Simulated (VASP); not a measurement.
# Si12N16O (a cell with a defect) in VASP: notebook

Si12N16O (a cell with a defect) is run at these levels: PBE; tasks: single point.

Everything below comes from runs of VASP 6.6.1. Logs are shortened: lines on timing, memory, paths and dates and some standing lists are left out, and cuts for length are marked.

## 1. The cell of the first run

The cell holds a defect, 29 atoms: a = 7.663 Å, b = 7.663 Å, c = 5.852 Å, α = 90.00°, β = 90.00°, γ = 120.00°.

## 2. Single point, PBE

Contents of INCAR:

```
PREC = Accurate
ENCUT = 520
EDIFF = 1E-6
ISMEAR = -1
SIGMA = 0.01
LREAL = Auto
LASPH = T
NELM = 120
ALGO = Normal
ISIF = 2
LWAVE = F
LCHARG = F
GGA = PE
NELECT = 136.0
NBANDS = 87
GGA_COMPAT = F
ISYM = -1
```

Contents of KPOINTS:

```
explicit points
1
Reciprocal
  0.25000000   0.25000000   0.25000000 1
```

Contents of POSCAR:

```
Si12N16O
1.0
    7.6633883300      0.0000000000      0.0000000000
   -3.8316941700      6.6366889800      0.0000000000
    0.0000000000      0.0000000000      5.8522780000
Si N O
12 16 1
Direct
    0.2354396371      0.8347320187      0.3782753977
    0.4071589423      0.2345346804      0.1256216102
    0.8349788094      0.5981977181      0.1335030060
    0.1746560857      0.4068295934      0.3734660147
    0.5849291372      0.7612265468      0.3611346239
    0.7678359365      0.1770301152      0.1268137772
    0.2469840877      0.8273216268      0.8775458356
    0.4205131461      0.2502959108      0.6274974272
    0.8401342250      0.6445172102      0.6443020549
    0.1842345574      0.4218382523      0.8741070654
    0.6449434778      0.7920574708      0.8457684975
    0.7707850600      0.1867419258      0.6277982365
    0.3264237117      0.6684415134      0.3580589184
    0.6685148815      0.3376881218      0.1385461547
    0.9746791218      0.6840330016      0.3849644856
    0.3068251125      0.9754841645      0.1265132211
    0.6758524117      0.7024856932      0.1173339354
    0.3205359478      0.2906666839      0.3727506269
    0.0320553593      0.3287540447      0.1240441233
    0.7013679707      0.0302187101      0.3775192017
    0.3561691944      0.6782273463      0.8699097779
    0.6794400338      0.3520056518      0.6328831521
    0.9870164703      0.6427762927      0.8939768946
    0.3119898073      0.9797065622      0.6281909169
    0.6039081342      0.6368533230      0.5940097122
    0.3297702092      0.3014394957      0.8788712481
    0.0357625677      0.3361955632      0.6241873722
    0.6888016598      0.0416372087      0.8757948019
   -0.1045236375     -0.1173338543     -0.2479006399
```

Potentials or basis: VASP PAW PBE potentials, release 64 (Si, N, O).

The run is started by

```
$ cat potpaw_PBE.64/Si/POTCAR potpaw_PBE.64/N/POTCAR potpaw_PBE.64/O/POTCAR > POTCAR
$ mpirun -np 1 vasp_std > vasp.out
```

OUTCAR:

```text
PREC = Accurate
   ENCUT = 520
   EDIFF = 1E-6
   ISMEAR = -1
   LREAL = Auto
   LASPH = T
   NELM = 120
   ISIF = 2
   GGA = PE
   NELECT = 136.0
   ISYM = -1

 ion  position               nearest neighbor table
   1  0.235  0.835  0.378-  13 1.74  15 1.74  16 1.74  24 1.75   7 2.92   7 2.93   5 3.00   3 3.03
                             2 3.05   9 3.05   4 3.07   8 3.12
   2  0.407  0.235  0.126-  18 1.73  26 1.73  16 1.73  14 1.75   8 2.92   8 2.94   6 3.01   1 3.05
                             4 3.06   3 3.06   7 3.09  10 3.10
   3  0.835  0.598  0.134-  15 1.74  23 1.74  14 1.75  17 1.76   9 2.88   6 3.00   9 3.01   1 3.03
                            11 3.05   2 3.06   5 3.07   7 3.12
   4  0.175  0.407  0.373-  27 1.73  19 1.74  18 1.74  13 1.75  10 2.92  10 2.93   5 2.95   2 3.06
                             6 3.07  12 3.07   1 3.07   8 3.08
   5  0.585  0.761  0.361-  25 1.71  13 1.74  17 1.74  20 1.79  11 2.86   4 2.95   1 3.00   9 3.02
                            11 3.04   3 3.07   6 3.09
   6  0.768  0.177  0.127-  28 1.72  14 1.74  19 1.76  20 1.76  12 2.92  12 2.93   3 3.00   2 3.01
                             4 3.07  11 3.09   5 3.09  10 3.15
   7  0.247  0.827  0.878-  21 1.72  16 1.76  24 1.78  23 1.78  10 2.90   1 2.92   1 2.93   9 3.03
                             2 3.09   3 3.12
   8  0.421  0.250  0.627-  22 1.73  26 1.75  18 1.77  24 1.81   2 2.92   2 2.94  12 2.96   4 3.08
                            10 3.08   9 3.12   1 3.12
   9  0.840  0.645  0.644-  29 1.77  15 1.77  25 1.81  23 1.85  22 1.95  11 2.57   3 2.88   3 3.01
                             5 3.02   7 3.03   1 3.05   8 3.12
  10  0.184  0.422  0.874-  21 1.73  27 1.77  26 1.77  19 1.78   7 2.90   4 2.92   4 2.93   8 3.08
                             2 3.10  12 3.11   6 3.15
  11  0.645  0.792  0.846-  29 1.77  28 1.78  17 1.79  25 1.82  21 1.94   9 2.57   5 2.86  12 2.96
                             5 3.04   3 3.05   6 3.09
  12  0.771  0.187  0.628-  22 1.73  28 1.74  27 1.76  20 1.80   6 2.92   6 2.93   8 2.96  11 2.96
                             4 3.07  10 3.11
  13  0.326  0.668  0.358-   1 1.74   5 1.74   4 1.75
  14  0.669  0.338  0.139-   6 1.74   2 1.75   3 1.75
  15  0.975  0.684  0.385-   1 1.74   3 1.74   9 1.77
  16  0.307  0.975  0.127-   2 1.73   1 1.74   7 1.76
  17  0.676  0.702  0.117-   5 1.74   3 1.76  11 1.79
  18  0.321  0.291  0.373-   2 1.73   4 1.74   8 1.77
[... 8 lines left out ...]
  27  0.036  0.336  0.624-   4 1.73  12 1.76  10 1.77
  28  0.689  0.042  0.876-   6 1.72  12 1.74  11 1.78
  29  0.895  0.883  0.752-   9 1.77  11 1.77

IMPORTANT INFORMATION: All symmetrisations will be switched off!
NOSYMM: (Re-)initialisation of all symmetry stuff for point group C_1.

----------------------------------------------------------------------------------------

                                     Primitive cell

  volume of cell :     297.6441

  direct lattice vectors                    reciprocal lattice vectors
     7.663388330  0.000000000  0.000000000     0.130490582  0.075338772  0.000000000
    -3.831694170  6.636688980  0.000000000     0.000000000  0.150677545  0.000000000
     0.000000000  0.000000000  5.852278000     0.000000000  0.000000000  0.170873632

  length of vectors
     7.663388330  7.663388339  5.852278000     0.150677545  0.150677545  0.170873632

  position of ions in fractional coordinates (direct lattice)
     0.235439637  0.834732019  0.378275398
     0.407158942  0.234534680  0.125621610
     0.834978809  0.598197718  0.133503006
     0.174656086  0.406829593  0.373466015
     0.584929137  0.761226547  0.361134624
     0.767835936  0.177030115  0.126813777
[... 21 lines left out ...]
     0.688801660  0.041637209  0.875794802
     0.895476362  0.882666146  0.752099360

  ion indices of the primitive-cell ions
   primitive index   ion index
                 1           1
                 2           2
                 3           3
                 4           4
                 5           5
                 6           6
[... 21 lines left out ...]
                28          28
                29          29

----------------------------------------------------------------------------------------

 KPOINTS: explicit points

Read explicit list of k-points.

 Found      1 k-points:

 Following reciprocal coordinates:
            Coordinates               Weight
  0.250000  0.250000  0.250000      1.000000
   k-points           NKPTS =      1   k-points in BZ     NKDIM =      1   number of bands    NBANDS=     87
   number of dos      NEDOS =    301   number of ions     NIONS =     29
   total plane-waves  NPLWV = 172800
   dimension x,y,z NGX =    60 NGY =   60 NGZ =   48
   dimension x,y,z NGXF=   120 NGYF=  120 NGZF=   96
   ions per type =              12  16   1
   NGX,Y,Z   is equivalent  to a cutoff of  13.02, 13.02, 13.64 a.u.
   NGXF,Y,Z  is equivalent  to a cutoff of  26.03, 26.03, 27.27 a.u.
 SYSTEM =  unknown system
   PREC   = accura    normal or accurate (medium, high low for compatibility)
   ISTART =      0    job   : 0-new  1-cont  2-samecut
   ICHARG =      2    charge: 1-file 2-atom 10-const
   ISPIN  =      1    spin polarized calculation?
   LNONCOLLINEAR =      F non collinear calculations
   LSORBIT =      F    spin-orbit coupling
   LASPH  =      T    aspherical Exc in radial PAW
   ENCUT  =  520.0 eV  38.22 Ry    6.18 a.u.  14.25 14.25 10.88*2*pi/ulx,y,z
   NELM   =    120;   NELMIN=  2; NELMDL= -5     # of ELM steps
   EDIFF  = 0.1E-05   stopping-criterion for ELM
   LREAL  =      T    real-space projection
   EDIFFG = 0.1E-04   stopping-criterion for IOM
   NSW    =      0    number of steps for IOM
   IBRION =     -1    ionic relax: 0-MD 1-quasi-New 2-CG
   NFREE  =      0    steps in history (QN), initial steepest desc. (CG)
   ISIF   =      2    stress and relaxation
   ISYM   =     -1    0-nonsym 1-usesym 2-fastsym
   POTIM  = 0.5000    time-step for ionic-motion
   TEBEG  =    0.0;   TEEND  =   0.0 temperature during run
   PSTRESS=    0.0 pullay stress
   NELECT =     136.0000    total number of electrons
   NUPDOWN=      -1.0000    fix difference up-down
   EMIN   =  10.00;   EMAX   =-10.00  energy-range for DOS
   EFERMI =   0.00;   METHOD = LEGACY
   ISMEAR =    -1;   SIGMA  =   0.01  broadening in eV -4-tet -1-fermi 0-gaus
   EFERMI_NEDOS =   21; number of points for ismear=-14 and -15
   IALGO  =     38    algorithm
   IMIX   =      4    mixing-type and parameters
     AMIX     =   0.40;   BMIX     =  1.00
     AMIX_MAG =   1.60;   BMIX_MAG =  1.00
  volume/ion in A,a.u.               =      10.26        69.26
  Fermi-wavevector in a.u.,A,eV,Ry     =   1.260923  2.382800 21.632283  1.589928
  Thomas-Fermi vector in A             =   2.394409
   LORBIT       =      0    0 simple, 1 ext, 2 COOP (PROOUT), +10 PAW based schemes
   GGA     = PE    functional components
   LHFCALC =     F    Hartree Fock is set to
   AEXX    =    0.0000 exact exchange contribution
   IVDW    =     0    specifies the selected vdW correction
   LEPSILON=     F    determine dielectric tensor
   LRPA    =     F    only Hartree local field effects (RPA)
 non-spin polarized calculation
  energy-cutoff  :      520.00
  volume of cell :      297.64
 maximum number of plane-waves:      8005
 NGX is ok and might be reduce to    56
   NGX = 29   NGY = 29   NGZ = 21

 number of electron     136.0000001 magnetization

 Free energy of the ion-electron system (eV)
  ---------------------------------------------------
  ext. energy  EPLUGINS =         0.00000000
  ---------------------------------------------------
  free energy    TOTEN  =      -217.13006389 eV

  energy without entropy =     -217.13006389  energy(sigma->0) =     -217.13006389

 E-fermi :   7.4222     XC(G=0): -11.0243

 val. band max:        7.1597906623   @ k =   0.2500   0.2500   0.2500
 cond. band min:      11.3633256516   @ k =   0.2500   0.2500   0.2500
 fundamental gap:      4.2035349893
 Fermi energy:         7.4222174854

 k-point     1 :       0.2500    0.2500    0.2500
  band No.  band energies     occupation
      1     -11.5762      2.00000
      2     -10.7349      2.00000
      3     -10.3904      2.00000
      4      -9.8666      2.00000
      5      -9.4640      2.00000
      6      -9.2181      2.00000
[... 72 lines left out ...]
     79      13.0570      0.00000
     80      13.1689      0.00000
 [bands above 80 left out]

------------------------ aborting loop because EDIFF is reached ----------------------------------------

  FORCE on cell =-STRESS in cart. coord.  units (eV):
  Direction    XX          YY          ZZ          XY          YZ          ZX
  --------------------------------------------------------------------------------------
  -------------------------------------------------------------------------------------
  Total       25.0957533     18.0147489     21.0610185     -2.2781925     -1.3063602      3.3893467
  in kB      135.0870047     96.9709273    113.3685794    -12.2631985     -7.0319582     18.2443893
  external PRESSURE =     115.1421704 kB  Pullay stress =       0.0000000 kB

 VOLUME and BASIS-vectors are now :
 -----------------------------------------------------------------------------
  energy-cutoff  :      520.00
  volume of cell :      297.64
      direct lattice vectors                 reciprocal lattice vectors
     7.663388330  0.000000000  0.000000000     0.130490582  0.075338772  0.000000000
    -3.831694170  6.636688980  0.000000000     0.000000000  0.150677545  0.000000000
     0.000000000  0.000000000  5.852278000     0.000000000  0.000000000  0.170873632

 POSITION                                       TOTAL-FORCE (eV/Angst)
 -----------------------------------------------------------------------------------
     -1.39417      5.53986      2.21377        -0.003848     -0.006039     -0.007934
      2.22155      1.55653      0.73517         0.001137     -0.006550     -0.000863
      4.10666      3.97005      0.78130        -0.003568     -0.005285      0.009875
     -0.22039      2.70000      2.18563         0.003830      0.001501      0.000636
      1.56575      5.05202      2.11346        -0.006082      0.001134     -0.007970
      5.20590      1.17489      0.74215        -0.000135      0.004674     -0.007905
[... 21 lines left out ...]
      5.11901      0.27633      5.12539         0.005943     -0.004608     -0.000313
      3.48028      5.85798      4.40149         0.031024      0.060459      0.003754
 -----------------------------------------------------------------------------------
    total drift:                               -0.007401      0.003843     -0.003261

  FREE ENERGIE OF THE ION-ELECTRON SYSTEM (eV)
  ---------------------------------------------------
  free  energy   TOTEN  =      -217.1300638875 eV

  energy  without entropy=     -217.1300638875  energy(sigma->0) =     -217.13006389
```

Run time: 2.5 min. Hardware: 1 thread of AMD EPYC 7R43 (Zen 3), shared host; peak memory 0.36 GiB.

What came out:

| Property | Result |
| --- | --- |
| Free energy | -217.1301 eV |
| Largest force | 0.082 eV/Å |

Forces in eV/Å, atoms in the order of the input:
```
Si  -0.004 -0.006 -0.008
Si   0.001 -0.007 -0.001
Si  -0.004 -0.005  0.010
Si   0.004  0.002  0.001
Si  -0.006  0.001 -0.008
Si   0.000  0.005 -0.008
Si  -0.004  0.018  0.004
Si  -0.016 -0.008 -0.001
Si   0.040 -0.063 -0.035
Si   0.007 -0.021 -0.001
Si  -0.062 -0.010  0.038
Si   0.013 -0.003  0.003
N   -0.002  0.005  0.001
N   -0.001  0.003 -0.002
N   -0.001  0.002 -0.001
N    0.000  0.002  0.000
N    0.000  0.006  0.000
N   -0.001  0.004  0.001
N   -0.003 -0.002  0.001
N    0.000 -0.006  0.000
N    0.004  0.004 -0.001
N    0.001  0.007  0.000
N   -0.006  0.010 -0.002
N   -0.001  0.002  0.000
N    0.007  0.006  0.004
N    0.000  0.001  0.003
N   -0.002 -0.002 -0.001
N    0.006 -0.005  0.000
O    0.031  0.060  0.004
```

Caveat: the cell carries a net charge on a neutralising background, which shifts energy and pressure; the cell is charged against a uniform background, so pressure and absolute levels hang on convention.

[end of part 1 of 3]
